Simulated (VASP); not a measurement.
# HfO2 in VASP: single point with HSE06

Aim: the single point of HfO2 with HSE06.

Program: VASP 6.6.1. These are calculated values, not measurements. Logs are shortened: lines on timing, memory, paths and dates and some standing lists are left out, and cuts for length are marked.

**1. The cell of the first run**

The cell holds a slab with vacuum, 3 atoms: a = 3.238 Å, b = 3.238 Å, c = 29.276 Å, α = 90.00°, β = 90.00°, γ = 120.00°.

**2. Single point, HSE06**

The input, POSCAR:

```
HfO2
1.0
    3.2375321329      0.0000000000      0.0000000000
   -1.6187660665      2.8037850727      0.0000000000
    0.0000000000      0.0000000000     29.2760023432
Hf O
1 2
Direct
    0.0000000000      0.0000000000      0.3074190217
    0.3333333333      0.6666666667      0.3399350339
    0.6666666667      0.3333333333      0.2749030095
```

The input, INCAR.step1:

```
PREC = Accurate ; ENCUT = 520
EDIFF = 1E-5 ; ISMEAR = -1
SIGMA = 0.02 ; LREAL = False
LASPH = True ; NELM = 100
ALGO = Normal ; ISIF = 2
LWAVE = True ; LCHARG = False
LDIPOL = True ; IDIPOL = 3
DIPOL = 0.5 0.5 0.307 ; NBANDS = 18
GGA = PE
```

The input, INCAR.step2:

```
PREC = Accurate ; ENCUT = 520
EDIFF = 1E-6 ; ISMEAR = -1
SIGMA = 0.02 ; LREAL = False
LASPH = True ; NELM = 100
ALGO = Normal ; ISIF = 2
LWAVE = False ; LCHARG = False
LDIPOL = True ; IDIPOL = 3
DIPOL = 0.5 0.5 0.307 ; GGA = PE
LHFCALC = True ; HFSCREEN = 0.2079
PRECFOCK = Normal ; NBANDS = 18
ISTART = 1
```

The input, KPOINTS:

```
Automatic mesh
0
Gamma
  6 6 1
```

Potentials or basis: VASP PAW PBE potentials, release 64 (Hf_pv, O).

Command:

```
$ cat potpaw_PBE.64/Hf_pv/POTCAR potpaw_PBE.64/O/POTCAR > POTCAR
$ cp INCAR.step1 INCAR
$ mpirun -np 1 vasp_std > vasp.out
$ cp INCAR.step2 INCAR
$ mpirun -np 1 vasp_std > vasp.out
```

OUTCAR:

```text
PREC = Accurate
   ENCUT = 520
   EDIFF = 1E-6
   ISMEAR = -1
   LREAL = False
   LASPH = True
   NELM = 100
   ISIF = 2
   GGA = PE
   LHFCALC = True
   HFSCREEN = 0.2079
   PRECFOCK = Normal
   ISTART = 1

 ion  position               nearest neighbor table
   1  0.000  0.000  0.307-   2 2.10   3 2.10   3 2.10   2 2.10   3 2.10   2 2.10
   2  0.333  0.667  0.340-   1 2.10   1 2.10   1 2.10
   3  0.667  0.333  0.275-   1 2.10   1 2.10   1 2.10

  LATTYP: Found a hexagonal cell.
 ALAT       =     3.2375321329
 C/A-ratio  =     9.0426908959

  Lattice vectors:

 A1 = (   3.2375321329,   0.0000000000,   0.0000000000)
 A2 = (  -1.6187660665,   2.8037850727,   0.0000000000)
 A3 = (   0.0000000000,   0.0000000000,  29.2760023432)

Analysis of symmetry for initial positions (statically):
=====================================================================
 Subroutine PRICEL returns:
 Original cell was already a primitive cell.

 Routine SETGRP: Setting up the symmetry group for a
 hexagonal supercell.

 Subroutine GETGRP returns: Found 12 space group operations
 (whereof  6 operations were pure point group operations)
 out of a pool of 24 trial point group operations.

The static configuration has the point symmetry C_3v.
 The point group associated with its full space group is D_3d.

Analysis of symmetry for dynamics (positions and initial velocities):
=====================================================================
 Subroutine PRICEL returns:
 Original cell was already a primitive cell.

 Routine SETGRP: Setting up the symmetry group for a
 hexagonal supercell.

 Subroutine GETGRP returns: Found 12 space group operations
 (whereof  6 operations were pure point group operations)
 out of a pool of 24 trial point group operations.

The dynamic configuration has the point symmetry C_3v.
 The point group associated with its full space group is D_3d.

 Subroutine INISYM returns: Found 12 space group operations
 (whereof  6 operations are pure point group operations),
 and found     1 'primitive' translations

----------------------------------------------------------------------------------------

                                     Primitive cell

  volume of cell :     265.7484

  direct lattice vectors                    reciprocal lattice vectors
     3.237532133  0.000000000  0.000000000     0.308877243  0.178330360  0.000000000
    -1.618766067  2.803785073  0.000000000     0.000000000  0.356660719  0.000000000
     0.000000000  0.000000000 29.276002343     0.000000000  0.000000000  0.034157669

  length of vectors
     3.237532133  3.237532133 29.276002343     0.356660719  0.356660719  0.034157669

  position of ions in fractional coordinates (direct lattice)
     0.000000000  0.000000000  0.307419022
     0.333333333  0.666666667  0.339935034
     0.666666667  0.333333333  0.274903010

  ion indices of the primitive-cell ions
   primitive index   ion index
                 1           1
                 2           2
                 3           3

----------------------------------------------------------------------------------------

 KPOINTS: Automatic mesh

Automatic generation of k-mesh.
 Grid dimensions read from file:
 generate k-points for:    6    6    1

 Generating k-lattice:

  Cartesian coordinates                     Fractional coordinates (reciprocal lattice)
     0.051479541  0.029721727  0.000000000     0.166666667 -0.000000000  0.000000000
     0.000000000  0.059443453  0.000000000     0.000000000  0.166666667  0.000000000
     0.000000000  0.000000000  0.034157669     0.000000000  0.000000000  1.000000000

  Length of vectors
     0.059443453  0.059443453  0.034157669

  Shift w.r.t. Gamma in fractional coordinates (k-lattice)
     0.000000000  0.000000000  0.000000000

 Subroutine IBZKPT returns following result:
 ===========================================

 Found      7 irreducible k-points:

 Following reciprocal coordinates:
            Coordinates               Weight
  0.000000  0.000000  0.000000      1.000000
  0.166667  0.000000  0.000000      6.000000
  0.333333  0.000000  0.000000      6.000000
  0.500000  0.000000  0.000000      3.000000
  0.166667  0.166667  0.000000      6.000000
  0.333333  0.166667  0.000000     12.000000
  0.333333  0.333333  0.000000      2.000000
   k-points           NKPTS =      7   k-points in BZ     NKDIM =     36   number of bands    NBANDS=     18
   number of dos      NEDOS =    301   number of ions     NIONS =      3
   total plane-waves  NPLWV = 129024
   dimension x,y,z NGX =    24 NGY =   24 NGZ =  224
   dimension x,y,z NGXF=    48 NGYF=   48 NGZF=  448
   ions per type =               1   2
   NGX,Y,Z   is equivalent  to a cutoff of  12.32, 12.32, 12.72 a.u.
   NGXF,Y,Z  is equivalent  to a cutoff of  24.65, 24.65, 25.44 a.u.
 SYSTEM =  unknown system
   PREC   = accura    normal or accurate (medium, high low for compatibility)
   ISTART =      1    job   : 0-new  1-cont  2-samecut
   ICHARG =      0    charge: 1-file 2-atom 10-const
   ISPIN  =      1    spin polarized calculation?
   LNONCOLLINEAR =      F non collinear calculations
   LSORBIT =      F    spin-orbit coupling
   LASPH  =      T    aspherical Exc in radial PAW
   ENCUT  =  520.0 eV  38.22 Ry    6.18 a.u.   6.02  6.02 54.43*2*pi/ulx,y,z
   NELM   =    100;   NELMIN=  2; NELMDL=  0     # of ELM steps
   EDIFF  = 0.1E-05   stopping-criterion for ELM
   LREAL  =      F    real-space projection
   EDIFFG = 0.1E-04   stopping-criterion for IOM
   NSW    =      0    number of steps for IOM
   IBRION =     -1    ionic relax: 0-MD 1-quasi-New 2-CG
   NFREE  =      0    steps in history (QN), initial steepest desc. (CG)
   ISIF   =      2    stress and relaxation
   ISYM   =      3    0-nonsym 1-usesym 2-fastsym
   POTIM  = 0.5000    time-step for ionic-motion
   TEBEG  =    0.0;   TEEND  =   0.0 temperature during run
   PSTRESS=    0.0 pullay stress
   NELECT =      22.0000    total number of electrons
   NUPDOWN=      -1.0000    fix difference up-down
   EMIN   =  10.00;   EMAX   =-10.00  energy-range for DOS
   EFERMI =   0.00;   METHOD = LEGACY
   ISMEAR =    -1;   SIGMA  =   0.02  broadening in eV -4-tet -1-fermi 0-gaus
   EFERMI_NEDOS =   21; number of points for ismear=-14 and -15
   IALGO  =     38    algorithm
   IMIX   =      1    mixing-type and parameters
     AMIX     =   0.40;   BMIX     =  1.00
     AMIX_MAG =   1.60;   BMIX_MAG =  1.00
  volume/ion in A,a.u.               =      88.58       597.79
  Fermi-wavevector in a.u.,A,eV,Ry     =   0.713497  1.348314  6.926428  0.509078
  Thomas-Fermi vector in A             =   1.801150
   LORBIT       =      0    0 simple, 1 ext, 2 COOP (PROOUT), +10 PAW based schemes
   GGA     = PE    functional components
   LHFCALC =     T    Hartree Fock is set to
   PRECFOCK=normal    Normal, Fast or Accurate (Low or Medium for compatibility)
   ENCUT4O =  -1.0   cutoff for four orbital integrals eV
   NKREDX  =     1    reduce k-point grid by
   NKREDY  =     1    reduce k-point grid by
   NKREDZ  =     1    reduce k-point grid by
   AEXX    =    0.2500 exact exchange contribution
   HFSCREEN=    0.2079 screening length (either q_TF or 0.3 A-1)
   HFSCREENC=   0.2079 screening length for correlation (either q_TF or 0.3 A-1)
   ENCUTFOCK=  -1.0 apply spherical cutoff to Coloumb kernel
   IVDW    =     0    specifies the selected vdW correction
   LEPSILON=     F    determine dielectric tensor
   LRPA    =     F    only Hartree local field effects (RPA)
 non-spin polarized calculation
  energy-cutoff  :      520.00
  volume of cell :      265.75
 maximum number of plane-waves:      7248
  NGX = 20; NGY = 20; NGZ =180

 number of electron      22.0000009 magnetization

 dipolmoment           0.000000      0.000000     -0.000003 electrons x Angstroem

 Free energy of the ion-electron system (eV)
  ---------------------------------------------------
  ext. energy  EPLUGINS =         0.00000000
  ---------------------------------------------------
  free energy    TOTEN  =       -35.74098676 eV

  energy without entropy =      -35.74098676  energy(sigma->0) =      -35.74098676

 E-fermi :  -7.0843     XC(G=0):  -1.5333

 val. band max:       -7.5865876700   @ k =   0.1667   0.1667   0.0000
 cond. band min:      -1.0025701657   @ k =   0.5000   0.0000   0.0000
 fundamental gap:      6.5840175043
 Fermi energy:        -7.0843092670

 k-point     1 :       0.0000    0.0000    0.0000
  band No.  band energies     occupation
      1     -38.1241      2.00000
      2     -37.6073      2.00000
      3     -37.6073      2.00000
      4     -26.3450      2.00000
      5     -24.2599      2.00000
      6     -11.5562      2.00000
[... 10 lines left out ...]
     17       1.5391      0.00000
     18       1.7672      0.00000

 k-point     2 :       0.1667    0.0000    0.0000
  band No.  band energies     occupation
      1     -38.0738      2.00000
      2     -37.8634      2.00000
      3     -37.6516      2.00000
      4     -25.8826      2.00000
      5     -24.5397      2.00000
      6     -11.3859      2.00000
[... 10 lines left out ...]
     17       2.0026      0.00000
     18       2.2449      0.00000

 k-point     3 :       0.3333    0.0000    0.0000
  band No.  band energies     occupation
      1     -38.3398      2.00000
      2     -37.9610      2.00000
      3     -37.7390      2.00000
      4     -25.4109      2.00000
      5     -24.6095      2.00000
      6     -11.6164      2.00000
[... 10 lines left out ...]
     17       3.5685      0.00000
     18       3.7507      0.00000

 k-point     4 :       0.5000    0.0000    0.0000
  band No.  band energies     occupation
      1     -38.5562      2.00000
      2     -37.9064      2.00000
      3     -37.7820      2.00000
      4     -25.5873      2.00000
      5     -24.2080      2.00000
      6     -12.2284      2.00000
[... 10 lines left out ...]
     17       4.8758      0.00000
     18       5.4152      0.00000

 k-point     5 :       0.1667    0.1667    0.0000
  band No.  band energies     occupation
      1     -38.1747      2.00000
      2     -37.9984      2.00000
      3     -37.7651      2.00000
      4     -25.2333      2.00000
      5     -24.8923      2.00000
      6     -11.0106      2.00000
[... 10 lines left out ...]
     17       3.0427      0.00000
     18       3.2460      0.00000

 k-point     6 :       0.3333    0.1667    0.0000
  band No.  band energies     occupation
      1     -38.4329      2.00000
      2     -37.9379      2.00000
      3     -37.8944      2.00000
      4     -25.2722      2.00000
      5     -24.5248      2.00000
      6     -11.6284      2.00000
[... 10 lines left out ...]
     17       4.9619      0.00000
     18       5.0632      0.00000

 k-point     7 :       0.3333    0.3333    0.0000
  band No.  band energies     occupation
      1     -38.2507      2.00000
      2     -38.2507      2.00000
      3     -37.8857      2.00000
      4     -24.8411      2.00000
      5     -24.8411      2.00000
      6     -10.8007      2.00000
[... 10 lines left out ...]
     17       5.9572      0.00000
     18       6.7556      0.00000

------------------------ aborting loop because EDIFF is reached ----------------------------------------

 vacuum level on the upper side and lower side of the slab       (xc-potential included)         0.001         0.001

  FORCE on cell =-STRESS in cart. coord.  units (eV):
  Direction    XX          YY          ZZ          XY          YZ          ZX
  --------------------------------------------------------------------------------------
  -------------------------------------------------------------------------------------
  Total       -1.1167096     -1.1167096     -0.5306988      0.0000000      0.0000000     -0.0000000
  in kB       -6.7325601     -6.7325601     -3.1995442      0.0000000      0.0000000     -0.0000000
  external PRESSURE =      -5.5548882 kB  Pullay stress =       0.0000000 kB

 VOLUME and BASIS-vectors are now :
 -----------------------------------------------------------------------------
  energy-cutoff  :      520.00
  volume of cell :      265.75
      direct lattice vectors                 reciprocal lattice vectors
     3.237532133  0.000000000  0.000000000     0.308877243  0.178330360  0.000000000
    -1.618766067  2.803785073  0.000000000     0.000000000  0.356660719  0.000000000
     0.000000000  0.000000000 29.276002343     0.000000000  0.000000000  0.034157669

 POSITION                                       TOTAL-FORCE (eV/Angst)
 -----------------------------------------------------------------------------------
      0.00000      0.00000      9.00000         0.000000      0.000000      0.000000
     -0.00000      1.86919      9.95194        -0.000000     -0.000000     -0.244923
      1.61877      0.93460      8.04806         0.000000     -0.000000      0.244923
 -----------------------------------------------------------------------------------
    total drift:                                0.000000      0.000000     -0.000119

  FREE ENERGIE OF THE ION-ELECTRON SYSTEM (eV)
  ---------------------------------------------------
  free  energy   TOTEN  =       -35.7409867639 eV

  energy  without entropy=      -35.7409867639  energy(sigma->0) =      -35.74098676

 vacuum level on the upper side and lower side of the slab         1.364         1.364
```

Wall time 21 min (1 thread of AMD EPYC 7R13, shared host); peak memory 0.48 GiB.

What came out:

| Property | Result |
| --- | --- |
| Free energy | -35.7410 eV |
| Largest force | 0.245 eV/Å |
| Band gap on the k mesh | 6.58 eV (least direct gap 6.82 eV) |

Forces in eV/Å, atoms in the order of the input:
```
Hf   0.000  0.000  0.000
O    0.000  0.000 -0.245
O    0.000  0.000  0.245
```

Levels at points of the mesh, in eV from the valence-band top:
```
           k point  band 7  band 8  band 9  band 10  band 11  band 12  band 13  band 14  band 15  band 16
(0.00, 0.00, 0.00)   -3.97   -3.47   -0.69    -0.27    -0.27     6.84     6.84     7.19     8.68     8.92
(0.50, 0.00, 0.00)   -2.77   -2.00   -1.33    -1.11    -0.44     6.58     7.76     8.98    11.69    12.44
```

Caveat: the PAW data sets were made with another functional, which shifts forces and pressure a little; spin-orbit coupling is left out, which moves the levels of the heavy elements.
